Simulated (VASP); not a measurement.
# Li2S (P1) in VASP: notebook

Li2S is run at these levels: PBE; tasks: single point.

Program: VASP 6.6.1. These are calculated values, not measurements. Logs are shortened: lines on timing, memory, paths and dates and some standing lists are left out, and cuts for length are marked.

## Step 1: The cell of the first run

The typed cell holds 3 atoms: a = 4.040 Å, b = 4.057 Å, c = 4.000 Å, α = 61.20°, β = 60.08°, γ = 59.70°.

## Step 2: Single point, PBE

INCAR

```
PREC = Accurate ; ENCUT = 750
EDIFF = 1E-6 ; ISMEAR = 0
SIGMA = 0.01 ; LREAL = F
LASPH = T ; NELM = 120
ALGO = Normal ; ISIF = 2
LWAVE = F ; LCHARG = F
GGA = PE ; NBANDS = 13
GGA_COMPAT = F
```

KPOINTS

```
Automatic mesh
0
Gamma
  4 4 4
```

POSCAR

```
Li2S
1.0
    0.0006900000      2.8385200000      2.8748800000
    2.8289000000     -0.0325400000      2.9081100000
    2.8066300000      2.8494700000     -0.0102600000
Li S
2 1
Direct
    0.2144700000      0.2740400000      0.2569000000
    0.7345200000      0.7468200000      0.7911200000
    0.0220700000      0.0121600000      0.0014900000
```

Potentials or basis: VASP PAW PBE potentials, release 64 (Li_sv, S).

Started as:

```bash
$ cat potpaw_PBE.64/Li_sv/POTCAR potpaw_PBE.64/S/POTCAR > POTCAR
$ mpirun -np 1 vasp_std > vasp.out
```

OUTCAR:

```text
PREC = Accurate
   ENCUT = 750
   EDIFF = 1E-6
   ISMEAR = 0
   LREAL = F
   LASPH = T
   NELM = 120
   ISIF = 2
   GGA = PE

 ion  position               nearest neighbor table
   1  0.214  0.274  0.257-   3 2.33   3 2.47   3 2.47   3 2.65
   2  0.735  0.747  0.791-   3 2.34   3 2.45   3 2.52   3 2.61
   3  0.022  0.012  0.001-   1 2.33   2 2.34   2 2.45   1 2.47   1 2.47   2 2.52   2 2.61   1 2.65

  Warning from LATTYP: Got some problem with cell dimensions!
  Tried to take original basis but could not verify dimensions!
  LATTYP: Found a triclinic cell.
 ALAT       =     3.9995945426
 B/A-ratio  =     1.4088748542
 C/A-ratio  =     1.0101188280
 COS(alpha) =     0.0003795389
 COS(beta)  =     0.4988492476
 COS(gamma) =     0.6989775083

  Lattice vectors:

 A1 = (  -2.8066300000,  -2.8494700000,   0.0102600000)
 A2 = (  -5.6348400000,   0.0215900000,  -0.0229700000)
 A3 = (  -0.0006900000,  -2.8385200000,  -2.8748800000)

Analysis of symmetry for initial positions (statically):
=====================================================================
 Subroutine PRICEL returns:
 Original cell was already a primitive cell.

 Routine SETGRP: Setting up the symmetry group for a
 triclinic supercell.

 Subroutine GETGRP returns: Found  1 space group operations
 (whereof  1 operations were pure point group operations)
 out of a pool of  2 trial point group operations.

The static configuration has the point symmetry C_1 .

Analysis of symmetry for dynamics (positions and initial velocities):
=====================================================================
 Subroutine PRICEL returns:
 Original cell was already a primitive cell.

 Routine SETGRP: Setting up the symmetry group for a
 triclinic supercell.

 Subroutine GETGRP returns: Found  1 space group operations
 (whereof  1 operations were pure point group operations)
 out of a pool of  2 trial point group operations.

The dynamic configuration has the point symmetry C_1 .

 Subroutine INISYM returns: Found  1 space group operations
 (whereof  1 operations are pure point group operations),
 and found     1 'primitive' translations

----------------------------------------------------------------------------------------

                                     Primitive cell

  volume of cell :      46.6812

  direct lattice vectors                    reciprocal lattice vectors
     0.000690000  2.838520000  2.874880000    -0.177506911  0.175467010  0.174635415
[... 94 lines left out ...]
   ISIF   =      2    stress and relaxation
   ISYM   =      2    0-nonsym 1-usesym 2-fastsym
   POTIM  = 0.5000    time-step for ionic-motion
   TEBEG  =    0.0;   TEEND  =   0.0 temperature during run
   PSTRESS=    0.0 pullay stress
   NELECT =      12.0000    total number of electrons
   NUPDOWN=      -1.0000    fix difference up-down
   EMIN   =  10.00;   EMAX   =-10.00  energy-range for DOS
   EFERMI =   0.00;   METHOD = LEGACY
   ISMEAR =     0;   SIGMA  =   0.01  broadening in eV -4-tet -1-fermi 0-gaus
   EFERMI_NEDOS =   21; number of points for ismear=-14 and -15
   IALGO  =     38    algorithm
   IMIX   =      4    mixing-type and parameters
     AMIX     =   0.40;   BMIX     =  1.00
     AMIX_MAG =   1.60;   BMIX_MAG =  1.00
  volume/ion in A,a.u.               =      15.56       105.01
  Fermi-wavevector in a.u.,A,eV,Ry     =   1.040929  1.967071 14.742370  1.083534
  Thomas-Fermi vector in A             =   2.175527
   LORBIT       =      0    0 simple, 1 ext, 2 COOP (PROOUT), +10 PAW based schemes
   GGA     = PE    functional components
   LHFCALC =     F    Hartree Fock is set to
   AEXX    =    0.0000 exact exchange contribution
   IVDW    =     0    specifies the selected vdW correction
   LEPSILON=     F    determine dielectric tensor
   LRPA    =     F    only Hartree local field effects (RPA)
 non-spin polarized calculation
 Gauss-broadening in eV      SIGMA  =   0.01
  energy-cutoff  :      750.00
  volume of cell :       46.68
 maximum number of plane-waves:      2195
   NGX = 17   NGY = 19   NGZ = 17

 number of electron      12.0000000 magnetization

 Free energy of the ion-electron system (eV)
  ---------------------------------------------------
  ext. energy  EPLUGINS =         0.00000000
  ---------------------------------------------------
  free energy    TOTEN  =       -11.91150442 eV

  energy without entropy =      -11.91150442  energy(sigma->0) =      -11.91150442

 E-fermi :   1.6197     XC(G=0):  -8.4636

 val. band max:        1.5208131184   @ k =   0.0000   0.0000   0.0000
 cond. band min:       4.7212203810   @ k =   0.0000   0.5000   0.5000
 fundamental gap:      3.2004072625
 Fermi energy:         1.6196851678

 k-point     1 :       0.0000    0.0000    0.0000
  band No.  band energies     occupation
      1     -42.7903      2.00000
      2     -42.7467      2.00000
      3      -9.5859      2.00000
      4       1.2654      2.00000
      5       1.3747      2.00000
      6       1.5208      2.00000
      7       5.6032      0.00000
      8       7.5286      0.00000
      9       7.7345      0.00000
     10       7.8681      0.00000
     11      12.2080      0.00000
     12      12.6908      0.00000
     13      13.4744      0.00000
[... 354 lines left out ...]
  band No.  band energies     occupation
      1     -42.7728      2.00000
      2     -42.7625      2.00000
      3      -9.1213      2.00000
      4      -0.9656      2.00000
      5       0.0502      2.00000
      6       0.5798      2.00000
      7       6.3628      0.00000
      8       9.0125      0.00000
      9       9.5156      0.00000
     10      10.1661      0.00000
     11      12.3769      0.00000
     12      13.7841      0.00000
     13      14.6433      0.00000

 [... further k-points ...]
[... 5 lines left out ...]
  --------------------------------------------------------------------------------------
  -------------------------------------------------------------------------------------
  Total        0.3725934      0.1571868     -0.2219963      0.0343308      0.3178607     -0.0166755
  in kB       12.7880267      5.3949151     -7.6192842      1.1782902     10.9095101     -0.5723300
  external PRESSURE =       3.5212192 kB  Pullay stress =       0.0000000 kB

 VOLUME and BASIS-vectors are now :
 -----------------------------------------------------------------------------
  energy-cutoff  :      750.00
  volume of cell :       46.68
      direct lattice vectors                 reciprocal lattice vectors
     0.000690000  2.838520000  2.874880000    -0.177506911  0.175467010  0.174635415
     2.828900000 -0.032540000  2.908110000     0.176109544 -0.172847504  0.170619149
     2.806630000  2.849470000 -0.010260000     0.178835896  0.174175873 -0.172015909

 POSITION                                       TOTAL-FORCE (eV/Angst)
 -----------------------------------------------------------------------------------
      1.49640      1.33189      1.41088         0.064304      0.380907      0.213076
      4.33357      4.31492      4.27537        -0.165088     -0.057310      0.290770
      0.03860      0.06650      0.09880         0.100784     -0.323597     -0.503847
 -----------------------------------------------------------------------------------
    total drift:                                0.000107     -0.000221      0.000253

  FREE ENERGIE OF THE ION-ELECTRON SYSTEM (eV)
  ---------------------------------------------------
  free  energy   TOTEN  =       -11.9115044176 eV

  energy  without entropy=      -11.9115044176  energy(sigma->0) =      -11.91150442
```

OSZICAR:

```text
N       E                     dE             d eps       ncg     rms          rms(c)
DAV:   1     0.564816336573E+02    0.56482E+02   -0.64211E+03   936   0.115E+03
DAV:   2    -0.401786678433E+01   -0.60500E+02   -0.57088E+02  1124   0.231E+02
DAV:   3    -0.120348619479E+02   -0.80170E+01   -0.79679E+01  1778   0.531E+01
DAV:   4    -0.122318129277E+02   -0.19695E+00   -0.19683E+00  1247   0.116E+01
DAV:   5    -0.122388045371E+02   -0.69916E-02   -0.69912E-02  1496   0.162E+00    0.388E+00
DAV:   6    -0.119179530630E+02    0.32085E+00   -0.55424E-01  1133   0.297E+00    0.290E+00
DAV:   7    -0.119006189652E+02    0.17334E-01   -0.15049E-01  1423   0.174E+00    0.186E+00
DAV:   8    -0.119120225496E+02   -0.11404E-01   -0.28495E-02  1194   0.962E-01    0.853E-01
DAV:   9    -0.119111440310E+02    0.87852E-03   -0.12927E-03  1289   0.198E-01    0.390E-01
DAV:  10    -0.119115078502E+02   -0.36382E-03   -0.11176E-03  1091   0.161E-01    0.171E-01
DAV:  11    -0.119114987011E+02    0.91491E-05   -0.93732E-05  1363   0.556E-02    0.198E-02
DAV:  12    -0.119115018293E+02   -0.31282E-05   -0.34148E-06  1211   0.127E-02    0.702E-03
DAV:  13    -0.119115044153E+02   -0.25861E-05   -0.34938E-06  1131   0.946E-03    0.130E-02
DAV:  14    -0.119115044176E+02   -0.22729E-08   -0.45047E-07  1124   0.307E-03
   1 F= -.11911504E+02 E0= -.11911504E+02  d E =-.309027E-46
```

Run time: 43 s. Hardware: 1 thread of Intel Xeon 8259CL, shared host; peak memory 0.21 GiB.

What came out:

```
Free energy            : -11.9115 eV
Pressure               : 0.4 GPa
Largest force          : 0.607 eV/Å
Band gap on the k mesh : 3.20 eV, indirect (least direct gap 4.08 eV)
```

Forces on the atoms (eV/Å):
```
Li   0.064  0.381  0.213
Li  -0.165 -0.057  0.291
S    0.101 -0.324 -0.504
```

Caveat: the k points lie up to 0.48 Å⁻¹ apart.

## Step 3: Single point, PBE

INCAR

```
SYSTEM = Li2S
ALGO = Normal
EDIFF = 1E-6
ENCUT = 750
GGA = PE
GGA_COMPAT = .FALSE.
ISIF = 2
ISMEAR = 0
LASPH = .TRUE.
LCHARG = .FALSE.
LREAL = .FALSE.
LWAVE = .FALSE.
NBANDS = 13
NELM = 120
PREC = Accurate
SIGMA = 0.01
```

KPOINTS

```
k-points
0
G
  4 4 4
  0 0 0
```

POSCAR: that of step 2 with these lines changed.

```diff
@@ -8,3 +8,3 @@
 Direct
-    0.2144700000      0.2740400000      0.2569000000
+    0.2135824654      0.2749205477      0.2577941795
     0.7345200000      0.7468200000      0.7911200000
```

Potentials or basis: VASP PAW PBE potentials, release 64 (Li_sv, S).

Started as:

```bash
$ cat potpaw_PBE.64/Li_sv/POTCAR potpaw_PBE.64/S/POTCAR > POTCAR
$ mpirun -np 1 vasp_std > vasp.out
```

OUTCAR:

```text
SYSTEM = Li2S
   EDIFF = 1E-6
   ENCUT = 750
   GGA = PE
   ISIF = 2
   ISMEAR = 0
   LASPH = .TRUE.
   LREAL = .FALSE.
   NELM = 120
   PREC = Accurate

 ion  position               nearest neighbor table
   1  0.214  0.275  0.258-   3 2.34   3 2.46   3 2.47   3 2.66
   2  0.735  0.747  0.791-   3 2.34   3 2.45   3 2.52   3 2.61
   3  0.022  0.012  0.001-   1 2.34   2 2.34   2 2.45   1 2.46   1 2.47   2 2.52   2 2.61   1 2.66

  Warning from LATTYP: Got some problem with cell dimensions!
  Tried to take original basis but could not verify dimensions!
  LATTYP: Found a triclinic cell.
 ALAT       =     3.9995945426
 B/A-ratio  =     1.4088748542
 C/A-ratio  =     1.0101188280
 COS(alpha) =     0.0003795389
 COS(beta)  =     0.4988492476
 COS(gamma) =     0.6989775083

  Lattice vectors:

 A1 = (  -2.8066300000,  -2.8494700000,   0.0102600000)
 A2 = (  -5.6348400000,   0.0215900000,  -0.0229700000)
 A3 = (  -0.0006900000,  -2.8385200000,  -2.8748800000)

Analysis of symmetry for initial positions (statically):
=====================================================================
 Subroutine PRICEL returns:
 Original cell was already a primitive cell.

 Routine SETGRP: Setting up the symmetry group for a
 triclinic supercell.

 Subroutine GETGRP returns: Found  1 space group operations
[... 178 lines left out ...]
      3      -9.5858      2.00000
      4       1.2651      2.00000
      5       1.3764      2.00000
      6       1.5195      2.00000
      7       5.6035      0.00000
      8       7.5289      0.00000
      9       7.7327      0.00000
     10       7.8714      0.00000
     11      12.2087      0.00000
     12      12.6893      0.00000
     13      13.4743      0.00000
[... 354 lines left out ...]
  band No.  band energies     occupation
      1     -42.7729      2.00000
      2     -42.7624      2.00000
      3      -9.1214      2.00000
      4      -0.9661      2.00000
      5       0.0516      2.00000
      6       0.5801      2.00000
      7       6.3611      0.00000
      8       9.0176      0.00000
      9       9.5155      0.00000
     10      10.1678      0.00000
     11      12.3746      0.00000
     12      13.7812      0.00000
     13      14.6413      0.00000

 [... further k-points ...]
[... 5 lines left out ...]
  --------------------------------------------------------------------------------------
  -------------------------------------------------------------------------------------
  Total        0.3703602      0.1568978     -0.2227205      0.0318439      0.3120586     -0.0218225
  in kB       12.7113799      5.3849944     -7.6441402      1.0929363     10.7103720     -0.7489850
  external PRESSURE =       3.4840780 kB  Pullay stress =       0.0000000 kB

 VOLUME and BASIS-vectors are now :
 -----------------------------------------------------------------------------
  energy-cutoff  :      750.00
  volume of cell :       46.68
      direct lattice vectors                 reciprocal lattice vectors
     0.000690000  2.838520000  2.874880000    -0.177506911  0.175467010  0.174635415
     2.828900000 -0.032540000  2.908110000     0.176109544 -0.172847504  0.170619149
     2.806630000  2.849470000 -0.010260000     0.178835896  0.174175873 -0.172015909

 POSITION                                       TOTAL-FORCE (eV/Angst)
 -----------------------------------------------------------------------------------
      1.50140      1.33189      1.41088         0.049520      0.376599      0.208601
      4.33357      4.31492      4.27537        -0.160286     -0.057381      0.290939
      0.03860      0.06650      0.09880         0.110766     -0.319218     -0.499540
 -----------------------------------------------------------------------------------
    total drift:                                0.000147     -0.000205      0.000249

  FREE ENERGIE OF THE ION-ELECTRON SYSTEM (eV)
  ---------------------------------------------------
  free  energy   TOTEN  =       -11.9117892089 eV

  energy  without entropy=      -11.9117892089  energy(sigma->0) =      -11.91178921
```

OSZICAR:

```text
N       E                     dE             d eps       ncg     rms          rms(c)
DAV:   1     0.564828276434E+02    0.56483E+02   -0.64209E+03   936   0.115E+03
DAV:   2    -0.401672660137E+01   -0.60500E+02   -0.57087E+02  1124   0.231E+02
DAV:   3    -0.120350443145E+02   -0.80183E+01   -0.79692E+01  1778   0.531E+01
DAV:   4    -0.122319534859E+02   -0.19691E+00   -0.19679E+00  1247   0.116E+01
DAV:   5    -0.122389220528E+02   -0.69686E-02   -0.69682E-02  1496   0.161E+00    0.388E+00
DAV:   6    -0.119182052540E+02    0.32072E+00   -0.55416E-01  1138   0.297E+00    0.290E+00
DAV:   7    -0.119008768361E+02    0.17328E-01   -0.15034E-01  1407   0.174E+00    0.186E+00
DAV:   8    -0.119123036596E+02   -0.11427E-01   -0.28746E-02  1194   0.964E-01    0.848E-01
DAV:   9    -0.119114324882E+02    0.87117E-03   -0.12707E-03  1289   0.197E-01    0.392E-01
DAV:  10    -0.119117931421E+02   -0.36065E-03   -0.11302E-03  1101   0.162E-01    0.172E-01
DAV:  11    -0.119117834733E+02    0.96688E-05   -0.95067E-05  1358   0.561E-02    0.203E-02
DAV:  12    -0.119117865934E+02   -0.31201E-05   -0.34243E-06  1206   0.128E-02    0.702E-03
DAV:  13    -0.119117892104E+02   -0.26169E-05   -0.35475E-06  1131   0.957E-03    0.131E-02
DAV:  14    -0.119117892089E+02    0.14857E-08   -0.45565E-07  1109   0.311E-03
   1 F= -.11911789E+02 E0= -.11911789E+02  d E =-.409538E-46
```

It took 47 s on 1 thread of Intel Xeon 8259CL, shared host; peak memory 0.21 GiB.

Results:

```yaml
Free_energy: -11.9118 eV
Pressure: 0.3 GPa
Largest_force: 0.603 eV/Å
Band_gap_on_the_k_mesh: 3.20 eV, indirect (least direct gap 4.08 eV)
```

Forces on the atoms (eV/Å):
```
Li   0.050  0.377  0.209
Li  -0.160 -0.057  0.291
S    0.111 -0.319 -0.500
```

Stress tensor (GPa, compression positive):
```
 1.27  0.11 -0.07
 0.11  0.54  1.07
-0.07  1.07 -0.76
```

Caveat: the k points lie up to 0.48 Å⁻¹ apart. A k mesh can miss the band edges.

[end of part 1 of 2]
